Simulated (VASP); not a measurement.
Y: single point with PBE

The system is Y.

```xyz
2
Lattice="3.6515 0.0000 0.0000 -1.8257 3.1623 0.0000 0.0000 0.0000 5.7474" Properties=species:S:1:pos:R:3 pbc="T T T"
Y     0.0000    2.1082    1.4368
Y     1.8257    1.0541    4.3106
```

```
Program             : VASP 6.6.1
Task                : single point
Functional          : PBE
Potentials or basis : VASP PAW PBE potentials, release 64 (Y_sv)
Cutoff              : 500 eV
k mesh              : 6 × 6 × 4
Occupations         : fermi-dirac, width 0.025852 eV
Spin                : no spin polarisation
```

```
Pressure               : -0.4 GPa
Band gap on the k mesh : zero (bands 11 and 12 overlap by 1.38 eV)
```

Stress tensor (GPa, compression positive):
```
 0.10  0.00  0.00
 0.00  0.10  0.00
 0.00  0.00 -1.26
```

Levels at points of the mesh, in eV from the Fermi level:
| k point | band 9 | band 10 | band 11 | band 12 | band 13 | band 14 |
| --- | --- | --- | --- | --- | --- | --- |
| (0.00, 0.00, 0.00) | -4.73 | -1.91 | 0.78 | 1.69 | 1.69 | 1.96 |
| (0.50, 0.00, 0.00) | -1.72 | -1.22 | -0.86 | -0.17 | 1.31 | 1.43 |
| (0.00, 0.00, 0.50) | -3.31 | -3.31 | 0.88 | 0.88 | 1.61 | 1.61 |
| (0.50, 0.00, 0.50) | -1.69 | -1.69 | 0.01 | 0.01 | 1.30 | 1.30 |

It used 28 s of CPU time on 1 thread of Intel(R) Xeon(R) Processor (Emerald Rapids) (shared host).
